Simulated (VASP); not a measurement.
A run of VASP 6.6.1 is set up as follows.

The input INCAR:

```
PREC = Accurate
ENCUT = 700
EDIFF = 1E-6
ISMEAR = -1
SIGMA = 0.05
LREAL = F
LASPH = T
NELM = 200
ALGO = Normal
ISIF = 2
LWAVE = F
LCHARG = T
ISPIN = 2
MAGMOM = 2 0
LORBIT = 11
LMAXMIX = 4
GGA = PE
LELF = T
LVHAR = T
NBANDS = 22
GGA_COMPAT = F
```

The input KPOINTS:

```
Automatic mesh
0
Gamma
  11 11 11
```

File POSCAR:

```
CoO
1.0
    1.4747370529      0.8514398345      2.3901185036
   -1.4747370529      0.8514398345      2.3901185036
    0.0000000000     -1.7028796690      2.3901185036
Co O
1 1
Direct
    0.0000000000      0.0000000000      0.0000000000
    0.5000000000      0.5000000000      0.5000000000
```

Potentials or basis: VASP PAW PBE potentials, release 64 (Co_sv, O).

Run with:

```console
$ cat potpaw_PBE.64/Co_sv/POTCAR potpaw_PBE.64/O/POTCAR > POTCAR
$ mpirun -np 1 vasp_std > vasp.out
```

**Question.** What does it give for the net moment?

**Answer.** 2.71 μB per cell.

**Question.** Estimate the pressure.

**Answer.** 10.2 GPa.

**Question.** Predict the site moments.

**Answer.** Co +2.37; O +0.25 μB.

Stress tensor (GPa, compression positive):
```
10.42  0.00  0.00
 0.00 10.42  0.00
 0.00  0.00  9.65
```

Caveat: the cell stands under pressure; a cell with one magnetic atom can't hold antiferromagnetic order, which such compounds often take.

The PBE single point behind this (2 atoms in its input) needed 5.2 min of wall time on one MPI rank of Intel Xeon Platinum 8259CL (Skylake/Cascade Lake). The host was shared with other jobs, which can slow a run.
